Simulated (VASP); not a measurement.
# Co (P6_3/mmc) in VASP: single point with PBE

Aim: the single point of Co with PBE.

Program: VASP 6.6.1. These are calculated values, not measurements. Logs are shortened: lines on timing, memory, paths and dates and some standing lists are left out, and cuts for length are marked.

**1. The cell of the first run**

The structure is hexagonal, space group P6_3/mmc (No. 194). Conventional cell: a = 2.592 Å, b = 2.592 Å, c = 4.230 Å, α = 90.00°, β = 90.00°, γ = 120.00°. Co (site symmetry -6m2) has 12 Co at 2.59 Å within 3.4 Å.

**2. Single point, PBE, collinear spin, ferromagnetic start**

Contents of INCAR:

```
SYSTEM = Co
PREC = Accurate
ENCUT = 600
EDIFF = 1E-6
ISMEAR = -1
SIGMA = 1.0
LREAL = .FALSE.
LASPH = .TRUE.
NELM = 200
ALGO = Normal
ISIF = 2
LWAVE = .FALSE.
LCHARG = .FALSE.
ISPIN = 2
MAGMOM = 1.7 1.7
LORBIT = 11
LMAXMIX = 4
GGA = PE
NBANDS = 20
GGA_COMPAT = .FALSE.
```

Contents of KPOINTS:

```
regular mesh
0
G
  18 18 10
  0 0 0
```

Contents of POSCAR:

```
Co
1.0
    2.5918785756      0.0000000303      0.0000000000
   -1.2959393140      2.2446326749      0.0000000000
    0.0000000000      0.0000000000      4.2303277419
Co
2
Direct
    0.3333333333      0.6666666667      0.2500000000
    0.6666666667      0.3333333333      0.7500000000
```

Potentials or basis: VASP PAW PBE potentials, release 64 (Co).

Started as:

```console
cat potpaw_PBE.64/Co/POTCAR > POTCAR
mpirun -np 1 vasp_std > vasp.out
```

OUTCAR:

```text
SYSTEM = Co
   PREC = Accurate
   ENCUT = 600
   EDIFF = 1E-6
   ISMEAR = -1
   LREAL = .FALSE.
   LASPH = .TRUE.
   NELM = 200
   ISIF = 2
   ISPIN = 2
   LORBIT = 11
   GGA = PE

 ion  position               nearest neighbor table
   1  0.333  0.667  0.250-   2 2.59   2 2.59   2 2.59   2 2.59   2 2.59   2 2.59
   2  0.667  0.333  0.750-   1 2.59   1 2.59   1 2.59   1 2.59   1 2.59   1 2.59

  LATTYP: Found a hexagonal cell.
 ALAT       =     2.5918785756
 C/A-ratio  =     1.6321473474

  Lattice vectors:

 A1 = (   2.5918785756,   0.0000000303,   0.0000000000)
 A2 = (  -1.2959393140,   2.2446326749,   0.0000000000)
 A3 = (   0.0000000000,   0.0000000000,   4.2303277419)

Analysis of symmetry for initial positions (statically):
=====================================================================
 Subroutine PRICEL returns:
 Original cell was already a primitive cell.

 Routine SETGRP: Setting up the symmetry group for a
 hexagonal supercell.

 Subroutine GETGRP returns: Found 24 space group operations
 (whereof 12 operations were pure point group operations)
 out of a pool of 24 trial point group operations.

The static configuration has the point symmetry D_3d.
 The point group associated with its full space group is D_6h.

Analysis of symmetry for dynamics (positions and initial velocities):
=====================================================================
 Subroutine PRICEL returns:
 Original cell was already a primitive cell.

 Routine SETGRP: Setting up the symmetry group for a
 hexagonal supercell.

 Subroutine GETGRP returns: Found 24 space group operations
 (whereof 12 operations were pure point group operations)
 out of a pool of 24 trial point group operations.

The dynamic configuration has the point symmetry D_3d.
 The point group associated with its full space group is D_6h.

Analysis of structural, dynamic, and magnetic symmetry:
=====================================================================
 Subroutine PRICEL returns:
 Original cell was already a primitive cell.

 Routine SETGRP: Setting up the symmetry group for a
 hexagonal supercell.

 Subroutine GETGRP returns: Found 24 space group operations
 (whereof 12 operations were pure point group operations)
 out of a pool of 24 trial point group operations.

The overall configuration has the point symmetry D_3d.
 The point group associated with its full space group is D_6h.

 Subroutine INISYM returns: Found 24 space group operations
 (whereof 12 operations are pure point group operations),
 and found     1 'primitive' translations

----------------------------------------------------------------------------------------

                                     Primitive cell

  volume of cell :      24.6113

  direct lattice vectors                    reciprocal lattice vectors
     2.591878576  0.000000030  0.000000000     0.385820541  0.222753599  0.000000000
    -1.295939314  2.244632675  0.000000000    -0.000000005  0.445507189  0.000000000
     0.000000000  0.000000000  4.230327742     0.000000000  0.000000000  0.236388304

  length of vectors
     2.591878576  2.591878576  4.230327742     0.445507189  0.445507189  0.236388304

  position of ions in fractional coordinates (direct lattice)
     0.333333333  0.666666667  0.250000000
     0.666666667  0.333333333  0.750000000

  ion indices of the primitive-cell ions
   primitive index   ion index
                 1           1
                 2           2

----------------------------------------------------------------------------------------

 KPOINTS: regular mesh

Automatic generation of k-mesh.
 Grid dimensions read from file:
 generate k-points for:   18   18   10

 Generating k-lattice:

  Cartesian coordinates                     Fractional coordinates (reciprocal lattice)
     0.021434474  0.012375200  0.000000000     0.055555556  0.000000000  0.000000000
    -0.000000000  0.024750399  0.000000000     0.000000000  0.055555556  0.000000000
     0.000000000  0.000000000  0.023638830     0.000000000  0.000000000  0.100000000

  Length of vectors
     0.024750399  0.024750399  0.023638830

  Shift w.r.t. Gamma in fractional coordinates (k-lattice)
     0.000000000  0.000000000  0.000000000

 Subroutine IBZKPT returns following result:
 ===========================================

 Found    222 irreducible k-points:

 Following reciprocal coordinates:
            Coordinates               Weight
  0.000000  0.000000  0.000000      1.000000
  0.055556  0.000000  0.000000      6.000000
  0.111111  0.000000  0.000000      6.000000
  0.166667  0.000000  0.000000      6.000000
  0.222222  0.000000  0.000000      6.000000
  0.277778  0.000000  0.000000      6.000000
[... 16 lines left out ...]
  0.333333  0.111111  0.000000     12.000000
  0.388889  0.111111  0.000000     12.000000
 [... further k-points ...]
   k-points           NKPTS =    222   k-points in BZ     NKDIM =    222   number of bands    NBANDS=     20
   number of dos      NEDOS =    301   number of ions     NIONS =      2
   total plane-waves  NPLWV =  20736
   dimension x,y,z NGX =    24 NGY =   24 NGZ =   36
   dimension x,y,z NGXF=    48 NGYF=   48 NGZF=   72
   ions per type =               2
   NGX,Y,Z   is equivalent  to a cutoff of  15.39, 15.39, 14.15 a.u.
   NGXF,Y,Z  is equivalent  to a cutoff of  30.79, 30.79, 28.29 a.u.
 SYSTEM =  Co
   PREC   = accura    normal or accurate (medium, high low for compatibility)
   ISTART =      0    job   : 0-new  1-cont  2-samecut
   ICHARG =      2    charge: 1-file 2-atom 10-const
   ISPIN  =      2    spin polarized calculation?
   LNONCOLLINEAR =      F non collinear calculations
   LSORBIT =      F    spin-orbit coupling
   LASPH  =      T    aspherical Exc in radial PAW
   ENCUT  =  600.0 eV  44.10 Ry    6.64 a.u.   5.18  5.18  8.45*2*pi/ulx,y,z
   NELM   =    200;   NELMIN=  2; NELMDL= -5     # of ELM steps
   EDIFF  = 0.1E-05   stopping-criterion for ELM
   LREAL  =      F    real-space projection
   EDIFFG = 0.1E-04   stopping-criterion for IOM
   NSW    =      0    number of steps for IOM
   IBRION =     -1    ionic relax: 0-MD 1-quasi-New 2-CG
   NFREE  =      0    steps in history (QN), initial steepest desc. (CG)
   ISIF   =      2    stress and relaxation
   ISYM   =      2    0-nonsym 1-usesym 2-fastsym
   POTIM  = 0.5000    time-step for ionic-motion
   TEBEG  =    0.0;   TEEND  =   0.0 temperature during run
   PSTRESS=    0.0 pullay stress
   NELECT =      18.0000    total number of electrons
   NUPDOWN=      -1.0000    fix difference up-down
   EMIN   =  10.00;   EMAX   =-10.00  energy-range for DOS
   EFERMI =   0.00;   METHOD = LEGACY
   ISMEAR =    -1;   SIGMA  =   1.00  broadening in eV -4-tet -1-fermi 0-gaus
   EFERMI_NEDOS =   21; number of points for ismear=-14 and -15
   IALGO  =     38    algorithm
   IMIX   =      4    mixing-type and parameters
     AMIX     =   0.40;   BMIX     =  1.00
     AMIX_MAG =   1.60;   BMIX_MAG =  1.00
  volume/ion in A,a.u.               =      12.31        83.04
  Fermi-wavevector in a.u.,A,eV,Ry     =   1.474985  2.787318 29.600584  2.175582
  Thomas-Fermi vector in A             =   2.589690
   LORBIT       =     11    0 simple, 1 ext, 2 COOP (PROOUT), +10 PAW based schemes
   GGA     = PE    functional components
   LHFCALC =     F    Hartree Fock is set to
   AEXX    =    0.0000 exact exchange contribution
   IVDW    =     0    specifies the selected vdW correction
   LEPSILON=     F    determine dielectric tensor
   LRPA    =     F    only Hartree local field effects (RPA)
 spin polarized calculation
  energy-cutoff  :      600.00
  volume of cell :       24.61
 maximum number of plane-waves:       840
 NGX is ok and might be reduce to    24

 number of electron      17.9999998 magnetization       0.1725375

 number of electron      17.9999998 magnetization      -0.0000770

 Free energy of the ion-electron system (eV)
  ---------------------------------------------------
  ext. energy  EPLUGINS =         0.00000000
  ---------------------------------------------------
  free energy    TOTEN  =       -19.04977675 eV

  energy without entropy =       -9.95518402  energy(sigma->0) =      -14.50248038

 E-fermi :   9.0358     XC(G=0): -12.6955

 val. band max:        8.9970579192   @ k =   0.2222   0.1667   0.2000
 cond. band min:       9.0411700003   @ k =   0.2222   0.1667   0.3000
 fundamental gap:      0.0441120811
 Fermi energy:         9.0358139667

 spin component 1

 k-point     1 :       0.0000    0.0000    0.0000
  band No.  band energies     occupation
      1       0.3880      0.99982
      2       4.5385      0.98898
      3       7.0110      0.88338
      4       7.0751      0.87660
      5       7.0751      0.87660
      6       7.3435      0.84453
[... 12 lines left out ...]
     19      32.6910      0.00000
     20      32.6910      0.00000

 k-point     2 :       0.0556    0.0000    0.0000
  band No.  band energies     occupation
      1       0.4875      0.99981
      2       4.6030      0.98826
      3       6.9196      0.89246
      4       7.1200      0.87167
      5       7.1526      0.86799
      6       7.3190      0.84771
[... 12 lines left out ...]
     19      33.9393      0.00000
     20      34.4780      0.00000

 k-point     3 :       0.1111    0.0000    0.0000
  band No.  band energies     occupation
      1       0.7825      0.99974
      2       4.7845      0.98595
      3       6.7727      0.90577
      4       7.1948      0.86307
      5       7.2125      0.86096
      6       7.2512      0.85627
[... 12 lines left out ...]
     19      33.2504      0.00000
     20      35.5838      0.00000

 k-point     4 :       0.1667    0.0000    0.0000
  band No.  band energies     occupation
      1       1.2616      0.99958
      2       5.0429      0.98189
      3       6.6044      0.91919
      4       6.6925      0.91240
      5       7.1236      0.87127
      6       7.4584      0.82883
[... 429 lines left out ...]
 k-point    23 :       0.3333    0.1111    0.0000
  band No.  band energies     occupation
      1       4.4017      0.99038
      2       5.4043      0.97421
      3       5.5143      0.97129
      4       6.3148      0.93825
      5       6.9032      0.89404
      6       7.1758      0.86530
[... 12 lines left out ...]
     19      29.5716      0.00000
     20      31.7069      0.00000

 k-point    24 :       0.3889    0.1111    0.0000
  band No.  band energies     occupation
      1       4.8559      0.98493
      2       5.2938      0.97684
      3       5.4228      0.97374
      4       6.4529      0.92975
      5       6.8961      0.89470
      6       7.0702      0.87714
[... 12 lines left out ...]
     19      29.2194      0.00000
     20      31.5351      0.00000

 [... further k-points ...]

 spin component 2

 k-point     1 :       0.0000    0.0000    0.0000
  band No.  band energies     occupation
      1       0.3889      0.99982
      2       4.5389      0.98898
      3       7.0109      0.88338
      4       7.0751      0.87661
      5       7.0751      0.87661
      6       7.3434      0.84454
[... 12 lines left out ...]
     19      32.6919      0.00000
     20      32.6919      0.00000

 k-point     2 :       0.0556    0.0000    0.0000
  band No.  band energies     occupation
      1       0.4884      0.99981
      2       4.6033      0.98825
      3       6.9196      0.89247
      4       7.1199      0.87168
      5       7.1525      0.86799
      6       7.3190      0.84772
[... 12 lines left out ...]
     19      33.9402      0.00000
     20      34.4789      0.00000

 k-point     3 :       0.1111    0.0000    0.0000
  band No.  band energies     occupation
      1       0.7834      0.99974
      2       4.7849      0.98595
      3       6.7727      0.90577
      4       7.1951      0.86304
      5       7.2125      0.86097
      6       7.2511      0.85627
[... 12 lines left out ...]
     19      33.2514      0.00000
     20      35.5859      0.00000

 k-point     4 :       0.1667    0.0000    0.0000
  band No.  band energies     occupation
      1       1.2625      0.99958
      2       5.0432      0.98188
      3       6.6044      0.91919
      4       6.6927      0.91238
      5       7.1235      0.87128
      6       7.4584      0.82884
[... 429 lines left out ...]
 k-point    23 :       0.3333    0.1111    0.0000
  band No.  band energies     occupation
      1       4.4024      0.99037
      2       5.4044      0.97420
      3       5.5144      0.97129
      4       6.3151      0.93824
      5       6.9032      0.89404
      6       7.1758      0.86530
[... 12 lines left out ...]
     19      29.5724      0.00000
     20      31.7076      0.00000

 k-point    24 :       0.3889    0.1111    0.0000
  band No.  band energies     occupation
      1       4.8564      0.98492
      2       5.2939      0.97684
      3       5.4229      0.97374
      4       6.4533      0.92973
      5       6.8961      0.89470
      6       7.0703      0.87713
[... 12 lines left out ...]
     19      29.2202      0.00000
     20      31.5358      0.00000

 [... further k-points ...]
[... 5 lines left out ...]
  --------------------------------------------------------------------------------------
  -------------------------------------------------------------------------------------
  Total       -0.0223514     -0.0223514     -0.0214137     -0.0000000      0.0000000      0.0000000
  in kB       -1.4550589     -1.4550589     -1.3940156     -0.0000000      0.0000000      0.0000000
  external PRESSURE =      -1.4347111 kB  Pullay stress =       0.0000000 kB

 VOLUME and BASIS-vectors are now :
 -----------------------------------------------------------------------------
  energy-cutoff  :      600.00
  volume of cell :       24.61
      direct lattice vectors                 reciprocal lattice vectors
     2.591878576  0.000000030  0.000000000     0.385820541  0.222753599  0.000000000
    -1.295939314  2.244632675  0.000000000    -0.000000005  0.445507189  0.000000000
     0.000000000  0.000000000  4.230327742     0.000000000  0.000000000  0.236388304

 POSITION                                       TOTAL-FORCE (eV/Angst)
 -----------------------------------------------------------------------------------
     -0.00000      1.49642      1.05758         0.000000      0.000000      0.000000
      1.29594      0.74821      3.17275        -0.000000     -0.000000      0.000000
 -----------------------------------------------------------------------------------
    total drift:                               -0.000000     -0.000000     -0.000000

  FREE ENERGIE OF THE ION-ELECTRON SYSTEM (eV)
  ---------------------------------------------------
  free  energy   TOTEN  =       -19.0497767486 eV

  energy  without entropy=       -9.9551840170  energy(sigma->0) =      -14.50248038

 total charge

# of ion       s       p       d       tot
------------------------------------------
    1        0.448   0.438   7.178   8.065
    2        0.448   0.438   7.178   8.065
--------------------------------------------------
tot          0.897   0.876  14.357  16.129

 magnetization (x)

# of ion       s       p       d       tot
------------------------------------------
    1        0.000   0.000  -0.000  -0.000
    2        0.000   0.000  -0.000  -0.000
--------------------------------------------------
tot          0.000   0.000  -0.000  -0.000
```

Run time: 5.1 min. Hardware: 1 thread of Oxide Virtual Turin-like, shared host; peak memory 0.28 GiB.

What came out:

```yaml
Free_energy: -19.0498 eV
Pressure: -0.1 GPa
Band_gap_on_the_k_mesh: zero (filled and empty bands overlap)
Net_moment: 0.00 μB per cell
Valence_electrons_inside_the_program's_atomic_spheres: Co 8.06
```

Levels at points of the mesh, in eV from the Fermi level:
Spin up:
```tsv
k point	band 6	band 7	band 8	band 9	band 10	band 11	band 12	band 13	band 14	band 15
(0.00, 0.00, 0.00)	-1.69	-1.69	-1.34	-1.34	-0.57	-0.40	-0.40	5.27	20.39	22.23
(0.50, 0.00, 0.00)	-1.98	-1.68	-0.28	-0.22	-0.16	1.15	2.80	8.45	8.91	11.40
(0.00, 0.00, 0.50)	-2.01	-2.01	-2.01	-0.68	-0.68	-0.68	-0.68	13.17	13.17	21.04
(0.50, 0.00, 0.50)	-1.25	-0.75	-0.75	-0.20	-0.20	1.19	1.19	6.23	6.23	16.51
```
Spin down:
```csv
k point,band 6,band 7,band 8,band 9,band 10,band 11,band 12,band 13,band 14,band 15
"(0.00, 0.00, 0.00)",-1.69,-1.69,-1.34,-1.34,-0.57,-0.40,-0.40,5.27,20.39,22.24
"(0.50, 0.00, 0.00)",-1.98,-1.68,-0.28,-0.22,-0.16,1.15,2.80,8.45,8.91,11.40
"(0.00, 0.00, 0.50)",-2.01,-2.01,-2.01,-0.68,-0.68,-0.68,-0.68,13.17,13.17,21.05
"(0.50, 0.00, 0.50)",-1.25,-0.75,-0.75,-0.20,-0.20,1.19,1.19,6.23,6.23,16.52
```

Caveat: so wide a smearing shifts energies and pressures; the moments typed at the start vanished in this run.

The gap in the log of VASP goes by the Fermi energy; the results here count the filled bands.